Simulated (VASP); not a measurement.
# TiC (Fm-3m) in VASP: elastic constants with PBEsol

Aim: the elastic constants of TiC with PBEsol.

Program: VASP 6.6.1. These are calculated values, not measurements. Logs are shortened: lines on timing, memory, paths and dates and some standing lists are left out, and cuts for length are marked.

## 1. The cell of the first run

Symmetry: Fm-3m, No. 225, cubic system. Conventional cell: a = 4.258 Å, b = 4.258 Å, c = 4.258 Å, α = 90.00°, β = 90.00°, γ = 90.00°. Ti (site symmetry m-3m) has 6 C at 2.13 Å within 2.8 Å. C (site symmetry m-3m) has 6 Ti at 2.13 Å within 2.8 Å.

## 2. Elastic constants, PBEsol

Contents of INCAR:

```
SYSTEM = TiC
  PREC = Accurate
  ENCUT = 600
  EDIFF = 1E-8
  ISMEAR = -1
  SIGMA = 0.05
  LREAL = .FALSE.
  LASPH = .TRUE.
  NELM = 120
  ALGO = Normal
  ISIF = 3
  LWAVE = .FALSE.
  LCHARG = .FALSE.
  GGA = PS
  IBRION = 6
  NFREE = 2
  POTIM = 0.015
  NSW = 1
  GGA_COMPAT = .FALSE.
```

Contents of KPOINTS:

```
Automatic mesh
0
G
  18 18 18
  0 0 0
```

Contents of POSCAR:

```
TiC
1.0
    0.0000000000      2.1289530817      2.1289530817
    2.1289530817      0.0000000000      2.1289530817
    2.1289530817      2.1289530817      0.0000000000
Ti C
1 1
Direct
    0.0000000000      0.0000000000      0.0000000000
    0.5000000000      0.5000000000      0.5000000000
```

Potentials or basis: VASP PAW PBE potentials, release 64 (Ti_sv, C).

Command:

```
> cat potpaw_PBE.64/Ti_sv/POTCAR potpaw_PBE.64/C/POTCAR > POTCAR
> mpirun -np 1 vasp_std > vasp.out
```

OUTCAR:

```text
SYSTEM = TiC
   PREC = Accurate
   ENCUT = 600
   EDIFF = 1E-8
   ISMEAR = -1
   LREAL = .FALSE.
   LASPH = .TRUE.
   NELM = 120
   ISIF = 3
   GGA = PS
   IBRION = 6
   NFREE = 2
   POTIM = 0.015
   NSW = 1

 ion  position               nearest neighbor table
   1  0.000  0.000  0.000-   2 2.13   2 2.13   2 2.13   2 2.13   2 2.13   2 2.13
   2  0.500  0.500  0.500-   1 2.13   1 2.13   1 2.13   1 2.13   1 2.13   1 2.13

  LATTYP: Found a face centered cubic cell.
 ALAT       =     4.2579061634

  Lattice vectors:

 A1 = (   0.0000000000,   2.1289530817,   2.1289530817)
 A2 = (   2.1289530817,   0.0000000000,   2.1289530817)
 A3 = (   2.1289530817,   2.1289530817,   0.0000000000)

Analysis of symmetry for initial positions (statically):
=====================================================================
 Subroutine PRICEL returns:
 Original cell was already a primitive cell.

 Routine SETGRP: Setting up the symmetry group for a
 face centered cubic supercell.

 Subroutine GETGRP returns: Found 48 space group operations
 (whereof 48 operations were pure point group operations)
 out of a pool of 48 trial point group operations.

The static configuration has the point symmetry O_h .

Analysis of symmetry for dynamics (positions and initial velocities):
=====================================================================
 Subroutine PRICEL returns:
 Original cell was already a primitive cell.

 Routine SETGRP: Setting up the symmetry group for a
 face centered cubic supercell.

 Subroutine GETGRP returns: Found 48 space group operations
 (whereof 48 operations were pure point group operations)
 out of a pool of 48 trial point group operations.

The dynamic configuration has the point symmetry O_h .

 Subroutine INISYM returns: Found 48 space group operations
 (whereof 48 operations are pure point group operations),
 and found     1 'primitive' translations

----------------------------------------------------------------------------------------

                                     Primitive cell

  volume of cell :      19.2987

  direct lattice vectors                    reciprocal lattice vectors
     0.000000000  2.128953082  2.128953082    -0.234857219  0.234857219  0.234857219
     2.128953082  0.000000000  2.128953082     0.234857219 -0.234857219  0.234857219
     2.128953082  2.128953082  0.000000000     0.234857219  0.234857219 -0.234857219

  length of vectors
     3.010794322  3.010794322  3.010794322     0.406784636  0.406784636  0.406784636

  position of ions in fractional coordinates (direct lattice)
     0.000000000  0.000000000  0.000000000
     0.500000000  0.500000000  0.500000000

  ion indices of the primitive-cell ions
   primitive index   ion index
                 1           1
                 2           2

----------------------------------------------------------------------------------------

 KPOINTS: Automatic mesh

Automatic generation of k-mesh.
 Grid dimensions read from file:
 generate k-points for:   18   18   18

 Generating k-lattice:

  Cartesian coordinates                     Fractional coordinates (reciprocal lattice)
    -0.013047623  0.013047623  0.013047623     0.055555556  0.000000000  0.000000000
     0.013047623 -0.013047623  0.013047623     0.000000000  0.055555556  0.000000000
     0.013047623  0.013047623 -0.013047623     0.000000000  0.000000000  0.055555556

  Length of vectors
     0.022599146  0.022599146  0.022599146

  Shift w.r.t. Gamma in fractional coordinates (k-lattice)
     0.000000000  0.000000000  0.000000000

 Subroutine IBZKPT returns following result:
 ===========================================

[... 102 lines left out ...]
  -------------------------------------------------------------------------------------
  Total        0.8571829      0.8571829      0.8571829     -0.0000000     -0.0000000      0.0000000
  in kB       71.1632569     71.1632569     71.1632569     -0.0000000     -0.0000000      0.0000000
  external PRESSURE =      71.1632569 kB  Pullay stress =       0.0000000 kB
[... 89 lines left out ...]
  FREE ENERGIE OF THE ION-ELECTRON SYSTEM (eV)
  ---------------------------------------------------
  free  energy   TOTEN  =       -19.7706508945 eV

  energy  without entropy=      -19.7682001837  energy(sigma->0) =      -19.76942554

 E-fermi :  10.1021     XC(G=0): -13.2078

 val. band max:       10.0814556977   @ k =   0.2778   0.0000   0.2222
 cond. band min:      10.1046039954   @ k =   0.4444   0.0000   0.4444
 fundamental gap:      0.0231482977
 Fermi energy:        10.1021449312

 k-point     1 :       0.0000    0.0000    0.0000
  band No.  band energies     occupation
      1     -46.0364      2.00000
      2     -22.1285      2.00000
      3     -22.1285      2.00000
      4     -22.1130      2.00000
      5      -2.5733      2.00000
      6      10.7433      0.00001
      7      10.7433      0.00001
      8      10.8672      0.00000
      9      11.8669      0.00000
     10      11.8669      0.00000
     11      11.9085      0.00000
     12      11.9409      0.00000
[... 333 lines left out ...]
      1     -45.9873      2.00000
      2     -22.4360      2.00000
      3     -22.1655      2.00000
      4     -22.1522      2.00000
      5      -1.2040      2.00000
      6       7.3220      2.00000
      7       8.1960      2.00000
      8       8.5066      2.00000
      9      11.6914      0.00000
     10      12.1853      0.00000
     11      13.2334      0.00000
     12      15.7818      0.00000

 [... further k-points ...]

[... ionic steps 4 to 14 ...]

--------------------------------------- Ionic step       15  -------------------------------------------

 number of electron      16.0000001 magnetization

------------------------ aborting loop because EDIFF is reached ----------------------------------------
[... 67 lines left out ...]
--------------------------------------- Ionic step       17  -------------------------------------------

 number of electron      16.0000003 magnetization

 Free energy of the ion-electron system (eV)
  ---------------------------------------------------
  ext. energy  EPLUGINS =         0.00000000
  ---------------------------------------------------
  free energy    TOTEN  =       -19.79101803 eV

  energy without entropy =      -19.78856916  energy(sigma->0) =      -19.78979360

 E-fermi :   9.9175     XC(G=0): -13.1284

 val. band max:        9.8847332572   @ k =   0.4444   0.4444   0.0000
 cond. band min:       9.9370904698   @ k =   0.5000   0.5000   0.0000
 fundamental gap:      0.0523572126
 Fermi energy:         9.9174687022

 k-point     1 :       0.0000    0.0000    0.0000
  band No.  band energies     occupation
      1     -46.2659      2.00000
      2     -22.3629      2.00000
      3     -22.3629      2.00000
      4     -22.3629      2.00000
      5      -2.6892      2.00000
      6      10.5858      0.00000
      7      10.5858      0.00000
      8      10.5946      0.00000
      9      11.6244      0.00000
     10      11.6958      0.00000
     11      11.6958      0.00000
     12      11.7514      0.00000
[... 374 lines left out ...]
  FREE ENERGIE OF THE ION-ELECTRON SYSTEM (eV)
  ---------------------------------------------------
  free  energy   TOTEN  =       -19.7910180343 eV

  energy  without entropy=      -19.7885691559  energy(sigma->0) =      -19.78979360

 INTERNAL STRAIN TENSORS FROM STRAINED CELLS
 ============================================

 INTERNAL STRAIN TENSOR FOR ION    1 for displacements in x,y,z  (eV/Angst):
          X           Y           Z          XY          YZ          ZX
  --------------------------------------------------------------------------------
  x    -0.00000     0.00000     0.00000    -0.00000    -0.00000     0.00000
  y     0.00000     0.00000    -0.00000    -0.00000     0.00000    -0.00000
  z    -0.00000    -0.00000    -0.00000     0.00000    -0.00000     0.00000

 INTERNAL STRAIN TENSORS FROM DISPLACED ATOMS
 ============================================

 INTERNAL STRAIN TENSOR FOR ION    1 for displacements in x,y,z  (eV/Angst):
          X           Y           Z          XY          YZ          ZX
  --------------------------------------------------------------------------------
  x     0.00000     0.00000     0.00000     0.00000     0.00000     0.00000
  y     0.00000     0.00000     0.00000     0.00000     0.00000     0.00000
  z     0.00000     0.00000     0.00000     0.00000     0.00000     0.00000

 INTERNAL STRAIN TENSOR FOR ION    2 for displacements in x,y,z  (eV/Angst):
          X           Y           Z          XY          YZ          ZX
  --------------------------------------------------------------------------------
  x     0.00000     0.00000     0.00000     0.00000     0.00000     0.00000
  y     0.00000     0.00000     0.00000     0.00000     0.00000     0.00000
  z     0.00000     0.00000     0.00000     0.00000     0.00000     0.00000

 Eigenvectors and eigenvalues of the dynamical matrix
 ----------------------------------------------------

   1 f  =   16.893519 THz   106.145112 2PiTHz  563.507146 cm-1    69.865950 meV
             X         Y         Z           dx          dy          dz
      0.000000  0.000000  0.000000     0.000000    0.447926    0.000000
      2.128953  2.128953  2.128953     0.000000   -0.894071    0.000000
[... 21 lines left out ...]
   6 f/i=    0.001900 THz     0.011938 2PiTHz    0.063375 cm-1     0.007857 meV
             X         Y         Z           dx          dy          dz
      0.000000  0.000000  0.000000     0.000000    0.000000    0.894071
      2.128953  2.128953  2.128953     0.000000    0.000000    0.447926

--------------------------------------------------------------------------------------------------------

 ELASTIC MODULI CONTR FROM IONIC RELAXATION (kBar)
 Direction    XX          YY          ZZ          XY          YZ          ZX
 --------------------------------------------------------------------------------
 XX           0.0000      0.0000      0.0000      0.0000      0.0000      0.0000
 YY           0.0000      0.0000      0.0000      0.0000      0.0000      0.0000
 ZZ           0.0000      0.0000      0.0000      0.0000      0.0000      0.0000
 XY           0.0000      0.0000      0.0000      0.0000      0.0000      0.0000
 YZ           0.0000      0.0000      0.0000      0.0000      0.0000      0.0000
 ZX           0.0000      0.0000      0.0000      0.0000      0.0000      0.0000
 --------------------------------------------------------------------------------

 TOTAL ELASTIC MODULI (kBar)
 Direction    XX          YY          ZZ          XY          YZ          ZX
 --------------------------------------------------------------------------------
 XX        6082.0126   1252.6953   1252.6953     -0.0000      0.0000     -0.0000
 YY        1252.6953   6082.0126   1252.6953     -0.0000     -0.0000      0.0000
 ZZ        1252.6953   1252.6953   6082.0126      0.0000      0.0000      0.0000
 XY          -0.0000     -0.0000      0.0000   1736.2536      0.0000     -0.0000
 YZ           0.0000     -0.0000      0.0000      0.0000   1736.2536      0.0000
 ZX          -0.0000      0.0000      0.0000     -0.0000      0.0000   1736.2536
 --------------------------------------------------------------------------------
```

It took 42 min on 1 thread of Oxide Virtual Turin-like, shared host; peak memory 0.8 GiB.

Results:

```yaml
Elastic_constants_C11_C12_C44: 615, 132, 174 GPa
Voigt_bulk_modulus: 293 GPa
Highest_phonon_frequency_at_Γ: 564 cm⁻¹
```

Phonon frequencies in cm⁻¹ (negative: imaginary):
| q point | frequencies |
| --- | --- |
| (0.000, 0.000, 0.000) | 0 0 0 564 564 564 |

Elastic tensor in Voigt notation (GPa, in the Cartesian axes of the cell as first typed):
```
615 132 132   0   0   0
132 615 132   0   0   0
132 132 615   0   0   0
  0   0   0 174   0   0
  0   0   0   0 174   0
  0   0   0   0   0 174
```

Clamped-ion elastic tensor (GPa):
```
615 132 132   0   0   0
132 615 132   0   0   0
132 132 615   0   0   0
  0   0   0 174   0   0
  0   0   0   0 174   0
  0   0   0   0   0 174
```

Pressure term: the cell is under a pressure of 7.1 GPa, the mean of the first three numbers on OUTCAR's first "in kB" line. By the convention of its IBRION = 6 tables, VASP leaves the pressure out of the nine constants of the upper-left block (C11, C12, …, C33). The slopes of stress against strain, which give the moduli and decide stability, include it. So 7.1 GPa was added to those nine, and the others, such as C44, are unchanged. That makes C11 615 GPa in place of 608, and the Voigt bulk modulus 293 GPa in place of 286. The table in the OUTCAR excerpt is as VASP printed it.

Caveat: the cell is under stress, which shifts elastic constants; the PAW data sets were made with another functional, which shifts forces and pressure a little.
